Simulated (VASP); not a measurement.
# Sn16HO32 (a cell with a defect) in VASP: a series of runs

Runs on Sn16HO32 (a cell with a defect). Level: PBE. Tasks: single point.

Everything below comes from runs of VASP 6.6.1. Logs are shortened: lines on timing, memory, paths and dates and some standing lists are left out, and cuts for length are marked.

### Step 1. The cell of the first run

The cell holds a defect, 49 atoms: a = 7.557 Å, b = 7.557 Å, c = 11.563 Å, α = 73.48°, β = 73.48°, γ = 80.18°.

### Step 2. Single point, PBE, collinear spin, zero start

Input file INCAR:

```
PREC = Accurate
ENCUT = 520
EDIFF = 1E-6
ISMEAR = 0
SIGMA = 0.05
LREAL = Auto
LASPH = T
NELM = 150
ALGO = Normal
ISIF = 2
LWAVE = F
LCHARG = F
ISPIN = 2
MAGMOM = 0 0 0 0 0 0 0 0 0 0 0 0 0 0 0 0 0 0 0 0 0 0 0 0 0 0 0 0 0 0 0 0 0 0 0 0 0 0 0 0 0 0 0 0 0 0 0 0 0
LORBIT = 11
GGA = PE
NBANDS = 242
LUSENCCL = F
```

Input file KPOINTS:

```
regular mesh
0
Gamma
  2 2 1
```

Input file POSCAR:

```
Sn16HO32
1.0
   -4.7880040000     -4.8665820000      3.2408980000
   -4.7880040000      4.8665820000      3.2408980000
   -9.5760080000      0.0000000000     -6.4817960000
Sn O H
16 32 1
Direct
    0.7486844423      0.2478729904      0.7482059946
   -0.0021355067      0.5013899753      0.4992534914
    0.2512995581      0.7469474357      0.7488413528
    0.2492325665      0.7522088406      0.2494343028
    0.4980293577     -0.0141026252     -0.0088229257
    0.5001204618     -0.0012049318      0.4993366553
    0.7566384399      0.2515296277      0.2529770085
   -0.0007990857      0.4987833238     -0.0019508595
   -0.0034513765     -0.0008252077     -0.0027597076
    0.2470638583      0.2486776068      0.7479559755
    0.5024951229      0.5052663372     -0.0026713577
    0.4986449527      0.5000683663      0.4993521236
    0.7487284292      0.7508099363      0.2483235774
    0.7541068216      0.7445185594      0.7448730676
    0.0006569678     -0.0019682071      0.5008730995
    0.2438915883      0.2557116332      0.2584926663
    0.7657194789      0.0735736251      0.9221053758
    0.0177074372      0.3273856736      0.6727974501
    0.2725848772      0.5681182894      0.9235243818
    0.2697957937      0.5746022401      0.4208819419
    0.5200391430      0.8234301999      0.1681941670
    0.5212462884      0.8238426446      0.6720302955
    0.7718930211      0.0741559132      0.4234657241
    0.0281289367      0.3229888238      0.1705706072
    0.8260641490      0.0172037620      0.6729220597
    0.0708618653      0.2701317141      0.4270518492
    0.3257757042      0.5182637182      0.6725860600
    0.3272165730      0.5184886792      0.1705886088
    0.5809510111      0.7666016815      0.9167322117
    0.5750070117      0.7712776175      0.4209197060
    0.8114195103      0.0276740220      0.1680298818
    0.0753223961      0.2677345437      0.9225226321
    0.6739869386      0.4759807065      0.8261999582
    0.9250003185      0.7293534945      0.5733330078
    0.1741027392      0.9761712039      0.8260411304
    0.1734041262      0.9828387600      0.3259505984
    0.4529752576      0.2097591931      0.0852014052
    0.4224569663      0.2285080332      0.5752800044
    0.6748686719      0.4804793507      0.3260508575
    0.9227624910      0.7289962767      0.0753318914
    0.4753628946      0.1749759202      0.8269915907
    0.7281605495      0.4239395429      0.5759608894
    0.9809563659      0.6707052646      0.8247865867
    0.9799448410      0.6742505948      0.3238296217
    0.2267179188      0.9251736410      0.0751898889
    0.2301954601      0.9212545793      0.5756761133
    0.4816103957      0.1748652370      0.3249403887
    0.7294689597      0.4210424390      0.0774150538
    0.5641968164      0.1631591521      0.1190387134
```

Potentials or basis: VASP PAW PBE potentials, release 64 (Sn_d, O, H).

Started as:

```sh
$ cat potpaw_PBE.64/Sn_d/POTCAR potpaw_PBE.64/O/POTCAR potpaw_PBE.64/H/POTCAR > POTCAR
$ mpirun -np 1 vasp_std > vasp.out
```

OUTCAR:

```text
PREC = Accurate
   ENCUT = 520
   EDIFF = 1E-6
   ISMEAR = 0
   LREAL = Auto
   LASPH = T
   NELM = 150
   ISIF = 2
   ISPIN = 2
   LORBIT = 11
   GGA = PE

 ion  position               nearest neighbor table
   1  0.749  0.248  0.748-  42 2.09  25 2.09  18 2.09  33 2.09  17 2.09  41 2.11   5 3.24   2 3.24
                            14 3.75  15 3.76   9 3.76
   2  0.998  0.501  0.499-  34 2.06  26 2.07  42 2.09  18 2.09  20 2.10  44 2.10   1 3.24   4 3.25
                            16 3.67  14 3.70
   3  0.251  0.747  0.749-  27 2.08  22 2.09  43 2.09  35 2.09  46 2.09  19 2.12   8 3.24   6 3.24
                            12 3.76
   4  0.249  0.752  0.249-  20 2.08  44 2.09  21 2.09  36 2.10  45 2.10  28 2.13   5 3.24   2 3.25
                            16 3.73
   5  0.498  0.986  0.991-  29 2.01  41 2.06  45 2.07  17 2.10  21 2.10  37 2.19   1 3.24   4 3.24
                            11 3.61  14 3.71  10 3.74   9 3.76
   6  0.500  0.999  0.499-  38 2.09  30 2.09  22 2.09  46 2.09  23 2.10  47 2.10   3 3.24   7 3.25
                            16 3.74
   7  0.757  0.252  0.253-  39 2.06  23 2.07  24 2.09  31 2.11  48 2.11  47 2.12   8 3.24   6 3.25
                            16 3.71  15 3.74  13 3.75  12 3.75
   8  0.999  0.499  0.998-  43 2.08  48 2.09  32 2.09  19 2.09  40 2.10  24 2.11   3 3.24   7 3.24
                            11 3.75
   9  0.997  0.999  0.997-  32 2.08  40 2.09  35 2.09  17 2.09  45 2.10  31 2.11  13 3.24  10 3.24
[... 20 lines left out ...]
  22  0.521  0.824  0.672-  14 2.09   3 2.09   6 2.09
[... 12 lines left out ...]
  35  0.174  0.976  0.826-   9 2.09   3 2.09  10 2.10
  36  0.173  0.983  0.326-  16 2.09  15 2.09   4 2.10
  37  0.453  0.210  0.085-  49 1.00   5 2.19  11 2.22  16 2.25
  38  0.422  0.229  0.575-   6 2.09  10 2.09  12 2.10
  39  0.675  0.480  0.326-   7 2.06  13 2.09  12 2.10
  40  0.923  0.729  0.075-   9 2.09  13 2.09   8 2.10
  41  0.475  0.175  0.827-   5 2.06  10 2.10   1 2.11
  42  0.728  0.424  0.576-   1 2.09  12 2.09   2 2.09
  43  0.981  0.671  0.825-   8 2.08   3 2.09  14 2.09
  44  0.980  0.674  0.324-   4 2.09  13 2.09   2 2.10
  45  0.227  0.925  0.075-   5 2.07   4 2.10   9 2.10
  46  0.230  0.921  0.576-  15 2.08   6 2.09   3 2.09
  47  0.482  0.175  0.325-  16 2.08   6 2.10   7 2.12
  48  0.729  0.421  0.077-   8 2.09  11 2.10   7 2.11
  49  0.564  0.163  0.119-  37 1.00

  LATTYP: Found a base centered monoclinic cell.
 ALAT       =    11.5634600618
 B/A-ratio  =     0.8417172670
 C/A-ratio  =     1.0000000000
 COS(beta)  =    -0.3715870834

  Lattice vectors:

 A1 = (   4.7880040000,   4.8665820000,  -3.2408980000)
 A2 = (   4.7880040000,  -4.8665820000,  -3.2408980000)
 A3 = (  -9.5760080000,   0.0000000000,  -6.4817960000)

Analysis of symmetry for initial positions (statically):
=====================================================================
 Subroutine PRICEL returns:
 Original cell was already a primitive cell.

 Routine SETGRP: Setting up the symmetry group for a
 base centered monoclinic supercell.

 Subroutine GETGRP returns: Found  1 space group operations
 (whereof  1 operations were pure point group operations)
 out of a pool of  4 trial point group operations.

The static configuration has the point symmetry C_1 .

Analysis of symmetry for dynamics (positions and initial velocities):
=====================================================================
 Subroutine PRICEL returns:
 Original cell was already a primitive cell.

 Routine SETGRP: Setting up the symmetry group for a
 base centered monoclinic supercell.

 Subroutine GETGRP returns: Found  1 space group operations
 (whereof  1 operations were pure point group operations)
 out of a pool of  4 trial point group operations.

The dynamic configuration has the point symmetry C_1 .

Analysis of structural, dynamic, and magnetic symmetry:
=====================================================================
 Subroutine PRICEL returns:
 Original cell was already a primitive cell.

 Routine SETGRP: Setting up the symmetry group for a
 base centered monoclinic supercell.

 Subroutine GETGRP returns: Found  1 space group operations
 (whereof  1 operations were pure point group operations)
 out of a pool of  4 trial point group operations.

The overall configuration has the point symmetry C_1 .

 Subroutine INISYM returns: Found  1 space group operations
 (whereof  1 operations are pure point group operations),
[... 159 lines left out ...]
 SYSTEM =  unknown system
   PREC   = accura    normal or accurate (medium, high low for compatibility)
   ISTART =      0    job   : 0-new  1-cont  2-samecut
   ICHARG =      2    charge: 1-file 2-atom 10-const
   ISPIN  =      2    spin polarized calculation?
   LNONCOLLINEAR =      F non collinear calculations
   LSORBIT =      F    spin-orbit coupling
   LASPH  =      T    aspherical Exc in radial PAW
   ENCUT  =  520.0 eV  38.22 Ry    6.18 a.u.  14.05 14.05 21.50*2*pi/ulx,y,z
   NELM   =    150;   NELMIN=  2; NELMDL= -5     # of ELM steps
   EDIFF  = 0.1E-05   stopping-criterion for ELM
   LREAL  =      T    real-space projection
   EDIFFG = 0.1E-04   stopping-criterion for IOM
   NSW    =      0    number of steps for IOM
   IBRION =     -1    ionic relax: 0-MD 1-quasi-New 2-CG
   NFREE  =      0    steps in history (QN), initial steepest desc. (CG)
   ISIF   =      2    stress and relaxation
   ISYM   =      2    0-nonsym 1-usesym 2-fastsym
   POTIM  = 0.5000    time-step for ionic-motion
   TEBEG  =    0.0;   TEEND  =   0.0 temperature during run
   PSTRESS=    0.0 pullay stress
   NELECT =     417.0000    total number of electrons
   NUPDOWN=      -1.0000    fix difference up-down
   EMIN   =  10.00;   EMAX   =-10.00  energy-range for DOS
   EFERMI =   0.00;   METHOD = LEGACY
   ISMEAR =     0;   SIGMA  =   0.05  broadening in eV -4-tet -1-fermi 0-gaus
   EFERMI_NEDOS =   21; number of points for ismear=-14 and -15
   IALGO  =     38    algorithm
   IMIX   =      4    mixing-type and parameters
     AMIX     =   0.40;   BMIX     =  1.00
     AMIX_MAG =   1.60;   BMIX_MAG =  1.00
  volume/ion in A,a.u.               =      12.33        83.20
  Fermi-wavevector in a.u.,A,eV,Ry     =   1.446801  2.734058 28.480177  2.093234
  Thomas-Fermi vector in A             =   2.564829
   LORBIT       =     11    0 simple, 1 ext, 2 COOP (PROOUT), +10 PAW based schemes
   GGA     = PE    functional components
   LHFCALC =     F    Hartree Fock is set to
   AEXX    =    0.0000 exact exchange contribution
   IVDW    =     0    specifies the selected vdW correction
   LEPSILON=     F    determine dielectric tensor
   LRPA    =     F    only Hartree local field effects (RPA)
 spin polarized calculation
 Gauss-broadening in eV      SIGMA  =   0.05
  energy-cutoff  :      520.00
  volume of cell :      604.13
 maximum number of plane-waves:     16280
   NGX = 29   NGY = 29   NGZ = 43

 number of electron     417.0000000 magnetization       0.0000000

 number of electron     416.9999957 magnetization      -0.0000246

 Free energy of the ion-electron system (eV)
  ---------------------------------------------------
  ext. energy  EPLUGINS =         0.00000000
  ---------------------------------------------------
  free energy    TOTEN  =      -301.63925128 eV

  energy without entropy =     -301.62139890  energy(sigma->0) =     -301.63032509

 E-fermi :   8.2291     XC(G=0): -10.9978

 val. band max:        8.2226774554   @ k =   0.0000   0.5000   0.0000
 cond. band min:       8.2516090640   @ k =   0.5000   0.0000   0.0000
 fundamental gap:      0.0289316086
 Fermi energy:         8.2290572081

 spin component 1

 k-point     1 :       0.0000    0.0000    0.0000
  band No.  band energies     occupation
      1     -15.6941      1.00000
      2     -15.4106      1.00000
      3     -15.3607      1.00000
      4     -15.3491      1.00000
      5     -15.3012      1.00000
      6     -15.2773      1.00000
[... 881 lines left out ...]
    219      10.3157      0.00000
    220      10.3287      0.00000
 Fermi energy:         8.2290572081

 spin component 2

 k-point     1 :       0.0000    0.0000    0.0000
  band No.  band energies     occupation
      1     -15.6941      1.00000
      2     -15.4106      1.00000
      3     -15.3607      1.00000
      4     -15.3491      1.00000
      5     -15.3012      1.00000
      6     -15.2773      1.00000
[... 881 lines left out ...]
    219      10.3157      0.00000
    220      10.3287      0.00000
 [bands above 220 left out]

------------------------ aborting loop because EDIFF is reached ----------------------------------------

  FORCE on cell =-STRESS in cart. coord.  units (eV):
  Direction    XX          YY          ZZ          XY          YZ          ZX
  --------------------------------------------------------------------------------------
  -------------------------------------------------------------------------------------
  Total       15.5423811      8.2858266     14.9422919     -4.2367699      0.0213374      0.3054373
  in kB       41.2186949     21.9741721     39.6272468    -11.2359955      0.0565872      0.8100257
  external PRESSURE =      34.2733713 kB  Pullay stress =       0.0000000 kB

 VOLUME and BASIS-vectors are now :
 -----------------------------------------------------------------------------
  energy-cutoff  :      520.00
  volume of cell :      604.13
      direct lattice vectors                 reciprocal lattice vectors
    -4.788004000 -4.866582000  3.240898000    -0.052213824 -0.102741513  0.077139114
    -4.788004000  4.866582000  3.240898000    -0.052213824  0.102741513  0.077139114
    -9.576008000  0.000000000 -6.481796000    -0.052213824  0.000000000 -0.077139114

 POSITION                                       TOTAL-FORCE (eV/Angst)
 -----------------------------------------------------------------------------------
    -11.93635     -2.43724     -1.61998         0.003174     -0.001668     -0.002555
    -11.95929     -2.41613      1.62287        -0.002093      0.005446     -0.006500
    -11.95052      2.41211     -1.61862        -0.011867     -0.008605     -0.003942
     -7.18349      2.44778      1.62879        -0.002869      0.004002     -0.003753
    -16.59657      2.37425     -1.61535        -0.005051      0.003221      0.011108
    -11.95847      2.42684      1.62123        -0.003362      0.001524     -0.005365
[... 41 lines left out ...]
     -6.24998     -1.50098      3.22690         0.010245      0.003717     -0.014501
     -4.62250     -1.95168      1.58570        -0.061929     -0.083619     -0.001959
 -----------------------------------------------------------------------------------
    total drift:                               -0.040297     -0.014243     -0.041930

  FREE ENERGIE OF THE ION-ELECTRON SYSTEM (eV)
  ---------------------------------------------------
  free  energy   TOTEN  =      -301.6392512798 eV

  energy  without entropy=     -301.6213989044  energy(sigma->0) =     -301.63032509

 total charge

# of ion       s       p       d       tot
------------------------------------------
    1        0.899   1.019  10.325  12.243
    2        0.898   1.030  10.334  12.262
    3        0.899   1.016  10.322  12.237
    4        0.902   1.010  10.317  12.228
    5        0.910   1.050  10.338  12.299
    6        0.898   1.019  10.324  12.241
[... 41 lines left out ...]
   48        1.567   3.470   0.000   5.038
   49        0.581   0.118   0.000   0.698
--------------------------------------------------
tot         65.132 127.886 165.208 358.226

 magnetization (x)

# of ion       s       p       d       tot
------------------------------------------
    1        0.000  -0.000   0.000   0.000
    2       -0.000  -0.000   0.000  -0.000
    3        0.000  -0.000   0.000   0.000
    4        0.000  -0.000   0.000  -0.000
    5        0.000   0.000  -0.000   0.000
    6        0.000   0.000   0.000   0.000
[... 41 lines left out ...]
   48        0.000   0.000   0.000   0.000
   49       -0.000   0.000   0.000  -0.000
--------------------------------------------------
tot          0.000  -0.000   0.000   0.000
```

Wall time 3.4 min (1 × NVIDIA H100 80GB with 1 thread of AMD EPYC 7R13 (Zen 3), shared host); peak memory 2 GiB.

Results:

- Free energy: -301.6393 eV
- Pressure: 3.4 GPa
- Largest force: 0.104 eV/Å
- Net moment: 0.00 μB per cell
- Valence electrons inside the program's atomic spheres: Sn 12.24, 12.26, 12.23, 12.30, 12.25, 12.27 (each value once); O 5.04, 5.05, 5.06, 5.08, 5.03, 5.13 (each value once); H 0.70

Forces on the atoms (eV/Å):
```
Sn   0.003 -0.002 -0.003
Sn  -0.002  0.005 -0.006
Sn  -0.012 -0.009 -0.004
Sn  -0.003  0.004 -0.004
Sn  -0.005  0.003  0.011
Sn  -0.003  0.002 -0.005
Sn  -0.002 -0.004 -0.001
Sn   0.017 -0.005  0.004
Sn   0.010 -0.001  0.010
Sn  -0.002  0.000 -0.004
Sn   0.008  0.000 -0.002
Sn  -0.002  0.000 -0.006
Sn  -0.013  0.001 -0.004
Sn  -0.002 -0.002 -0.019
Sn  -0.005 -0.004  0.001
Sn   0.003 -0.013  0.009
O   -0.017 -0.005 -0.008
O   -0.006 -0.016  0.001
O    0.000  0.001 -0.003
O   -0.002 -0.013 -0.002
O   -0.015 -0.008  0.000
O   -0.003 -0.010 -0.001
O   -0.010 -0.013 -0.007
O   -0.002 -0.010  0.009
O   -0.007  0.020 -0.002
O   -0.015  0.019 -0.022
O   -0.006  0.012 -0.004
O   -0.014  0.017  0.000
O    0.002  0.000  0.019
O   -0.009  0.015  0.006
O   -0.005  0.015  0.007
O   -0.006  0.010 -0.009
O    0.013 -0.015  0.005
O    0.010 -0.010  0.012
O    0.006 -0.012  0.005
O    0.012 -0.018  0.001
O    0.046  0.062 -0.002
O    0.016 -0.013  0.006
O    0.001 -0.006  0.002
O    0.006 -0.008 -0.002
O    0.007  0.017  0.007
O    0.013  0.014  0.005
O    0.012  0.010  0.004
O    0.010  0.014  0.004
O    0.009  0.017 -0.009
O    0.008  0.012  0.008
O    0.005  0.005  0.011
O    0.010  0.004 -0.015
H   -0.062 -0.084 -0.002
```

Levels at points of the mesh, in eV from the Fermi level:
Spin up:
```tsv
k point	band 204	band 205	band 206	band 207	band 208	band 209	band 210	band 211	band 212	band 213
(0.00, 0.00, 0.00)	-3.31	-3.29	-3.15	-3.11	-2.66	-2.03	1.00	1.04	1.51	1.62
(0.50, 0.00, 0.00)	-3.32	-3.24	-3.19	-2.98	-2.95	0.02	0.06	1.07	1.09	1.76
(0.00, 0.50, 0.00)	-3.33	-3.19	-3.18	-2.97	-2.94	-0.01	0.04	1.01	1.06	2.03
(0.50, 0.50, 0.00)	-3.28	-3.20	-3.19	-3.13	-3.10	0.93	1.01	1.11	1.20	1.24
```
Spin down:
| k point | band 205 | band 206 | band 207 | band 208 | band 209 | band 210 | band 211 | band 212 |
| --- | --- | --- | --- | --- | --- | --- | --- | --- |
| (0.00, 0.00, 0.00) | -3.29 | -3.15 | -3.11 | -2.66 | -2.03 | 1.00 | 1.04 | 1.51 |
| (0.50, 0.00, 0.00) | -3.24 | -3.19 | -2.98 | -2.95 | 0.02 | 0.06 | 1.07 | 1.09 |
| (0.00, 0.50, 0.00) | -3.19 | -3.18 | -2.97 | -2.94 | -0.01 | 0.04 | 1.01 | 1.06 |
| (0.50, 0.50, 0.00) | -3.20 | -3.19 | -3.13 | -3.10 | 0.93 | 1.01 | 1.11 | 1.20 |

Caveat: the k points lie up to 0.59 Å⁻¹ apart; no moment was typed at the start, so none could form; spin-orbit coupling is left out, which moves the levels of the heavy elements.

[end of part 1 of 4]
